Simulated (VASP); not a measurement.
# WS2 (R3m) in VASP: a series of runs, part 2 of 2

VASP 6.6.1.

**5. Single point, PBEsol+D3(BJ) (strain -0.050 along x and y, +0.050 along z)**

Contents of INCAR:

```
PREC = Accurate
ENCUT = 520
EDIFF = 1E-7
ISMEAR = 0
SIGMA = 0.05
LREAL = False
LASPH = True
NELM = 60
ALGO = Normal
ISIF = 2
LWAVE = False
LCHARG = False
GGA = PS
IVDW = 12
NBANDS = 20
```

Contents of KPOINTS:

```
regular mesh
0
Gamma
  12 12 12
```

Contents of POSCAR:

```
WS2
1.0
    1.5000503651      0.8660544821      6.4714965000
   -1.5000503651      0.8660544821      6.4714965000
    0.0000000000     -1.7321089641      6.4714965000
W S
1 2
Direct
    0.0000000000      0.0000000000      0.0000000000
    0.7503000000      0.7503000000      0.7503000000
    0.5810000000      0.5810000000      0.5810000000
```

Potentials or basis: VASP PAW PBE potentials, release 64 (W_sv, S).

Command:

```
> cat potpaw_PBE.64/W_sv/POTCAR potpaw_PBE.64/S/POTCAR > POTCAR
> mpirun -np 1 vasp_std > vasp.out
```

OUTCAR:

```text
PREC = Accurate
   ENCUT = 520
   EDIFF = 1E-7
   ISMEAR = 0
   LREAL = False
   LASPH = True
   NELM = 60
   ISIF = 2
   GGA = PS
   IVDW = 12
 IVDW          = 12

 ion  position               nearest neighbor table
   1  0.000  0.000  0.000-   2 2.37   2 2.37   2 2.37   3 2.40   3 2.40   3 2.40
   2  0.750  0.750  0.750-   1 2.37   1 2.37   1 2.37
   3  0.581  0.581  0.581-   1 2.40   1 2.40   1 2.40

  LATTYP: Found a trigonal (rhomboedric) cell.
 ALAT       =     6.6992886498
 COS(alpha) =     0.8997269335

  Lattice vectors:

[... 744 lines left out ...]
 Edisp (eV)   -1.21473

 E8    (eV) :    -0.7865

  FORCE on cell =-STRESS in cart. coord.  units (eV):
  Direction    XX          YY          ZZ          XY          YZ          ZX
  --------------------------------------------------------------------------------------
  -------------------------------------------------------------------------------------
  Total       3.50268     3.50268    -2.47601     0.00000    -0.00000    -0.00000
  in kB     111.25099   111.25099   -78.64237     0.00000    -0.00000    -0.00000
  external pressure =       47.95 kB  Pullay stress =        0.00 kB

 VOLUME and BASIS-vectors are now :
 -----------------------------------------------------------------------------
  energy-cutoff  :      520.00
  volume of cell :       50.44
      direct lattice vectors                 reciprocal lattice vectors
     1.500050365  0.866054482  6.471496500     0.333322141  0.192443628  0.051507921
    -1.500050365  0.866054482  6.471496500    -0.333322141  0.192443628  0.051507921
     0.000000000 -1.732108964  6.471496500     0.000000000 -0.384887256  0.051507921

 POSITION                                       TOTAL-FORCE (eV/Angst)
 -----------------------------------------------------------------------------------
      0.00000      0.00000      0.00000         0.000000     -0.000000     -0.664851
      0.00000      0.00000     14.56669         0.000000     -0.000000     -0.037726
      0.00000      0.00000     11.27982         0.000000      0.000000      0.702577
 -----------------------------------------------------------------------------------
    total drift:                                0.000000      0.000000     -0.000065

  FREE ENERGIE OF THE ION-ELECTRON SYSTEM (eV)
  ---------------------------------------------------
  free  energy   TOTEN  =       -26.2301489635 eV

  energy  without entropy=      -26.2301489635  energy(sigma->0) =      -26.23014896
```

OSZICAR:

```text
N       E                     dE             d eps       ncg     rms          rms(c)
DAV:   1     0.198650275609E+03    0.19865E+03   -0.13107E+04  7568   0.131E+03
DAV:   2    -0.158819390488E+02   -0.21453E+03   -0.20719E+03  8808   0.347E+02
DAV:   3    -0.260200439159E+02   -0.10138E+02   -0.10030E+02  9544   0.709E+01
DAV:   4    -0.261626882707E+02   -0.14264E+00   -0.14254E+00  9160   0.904E+00
DAV:   5    -0.261650742366E+02   -0.23860E-02   -0.23859E-02  9508   0.122E+00    0.308E+01
DAV:   6    -0.252165307955E+02    0.94854E+00   -0.40434E+00  8520   0.143E+01    0.128E+01
DAV:   7    -0.250923236090E+02    0.12421E+00   -0.15469E+00  8084   0.662E+00    0.530E+00
DAV:   8    -0.250174253798E+02    0.74898E-01   -0.39995E-01  8552   0.407E+00    0.151E+00
DAV:   9    -0.250160651640E+02    0.13602E-02   -0.20354E-02  9440   0.913E-01    0.724E-01
DAV:  10    -0.250154750939E+02    0.59007E-03   -0.64046E-03  8632   0.574E-01    0.591E-02
DAV:  11    -0.250154090178E+02    0.66076E-04   -0.62166E-04  8560   0.177E-01    0.845E-02
DAV:  12    -0.250154146925E+02   -0.56747E-05   -0.60953E-05  8956   0.587E-02    0.215E-02
DAV:  13    -0.250154192618E+02   -0.45693E-05   -0.53660E-06  8584   0.171E-02    0.607E-03
DAV:  14    -0.250154194337E+02   -0.17190E-06   -0.89096E-07  9324   0.510E-03    0.500E-03
DAV:  15    -0.250154194495E+02   -0.15720E-07   -0.39770E-07  8136   0.491E-03
   1 F= -.26230149E+02 E0= -.26230149E+02  d E =-.963564E-34
```

stdout:

```text
POSCAR found type information on POSCAR W S
 POSCAR found :  2 types and       3 ions
 scaLAPACK will be used
 -----------------------------------------------------------------------------
|                                                                             |
|                                                                             |
|     You enforced a specific xc type in the INCAR file but a different       |
|     I HOPE YOU KNOW WHAT YOU ARE DOING!                                     |
|                                                                             |
 -----------------------------------------------------------------------------

 LDA part: xc-table for (Slater+PW92), standard interpolation
 POSCAR, INCAR and KPOINTS ok, starting setup
 FFT: planning ... GRIDC
 FFT: planning ... GRID_SOFT
 FFT: planning ... GRID
 WAVECAR not read
 entering main loop
```

Wall time 9.9 min (1 thread of Intel Xeon Platinum 8259CL at 2.50GHz (Skylake/Cascade Lake), shared host); peak memory 0.46 GiB.

What came out:

```yaml
Free_energy: -26.2301 eV
Pressure: 4.8 GPa
Largest_force: 0.703 eV/Å
Band_gap_on_the_k_mesh: 1.24 eV, indirect (least direct gap 2.13 eV)
Dispersion_energy_per_atom: -0.405 eV
```

Forces in eV/Å, atoms in the order of the input:
```
W    0.000  0.000 -0.665
S    0.000  0.000 -0.038
S    0.000  0.000  0.703
```

Caveat: the cell differs from its parent crystal (strain -0.050 along x and y, +0.050 along z); the PAW data sets were made with another functional, which shifts forces and pressure a little; spin-orbit coupling is left out, which moves the levels of the heavy elements. A k mesh can miss the band edges.

**6. Overview**

```tsv
cell	gap on the mesh (eV)	pressure (GPa)	largest force (eV/Å)
a = 6.160 Å, angles 31.2°, 3 atoms	-	-9.7	0.68
a = 6.106 Å, angles 28.4°, 3 atoms	0.80	30.6	3.79
a = 6.402 Å, angles 27.1°, 3 atoms	1.10	16.0	1.71
a = 6.699 Å, angles 25.9°, 3 atoms	1.24	4.8	0.70
```

Alike in all rows: task single point; level PBEsol+D3(BJ); potentials or basis VASP PAW PBE potentials, release 64 (W_sv, S); no spin polarisation; k mesh 12 × 12 × 12; cutoff (eV) 520; smearing gaussian 0.05 eV.

Caveats: the PAW data sets were made with another functional, which shifts forces and pressure a little; spin-orbit coupling is left out, which moves the levels of the heavy elements; pairwise dispersion overbinds metals, which lowers pressure and volume (some runs).

Absolute energies hang on the potentials; compare differences alone.
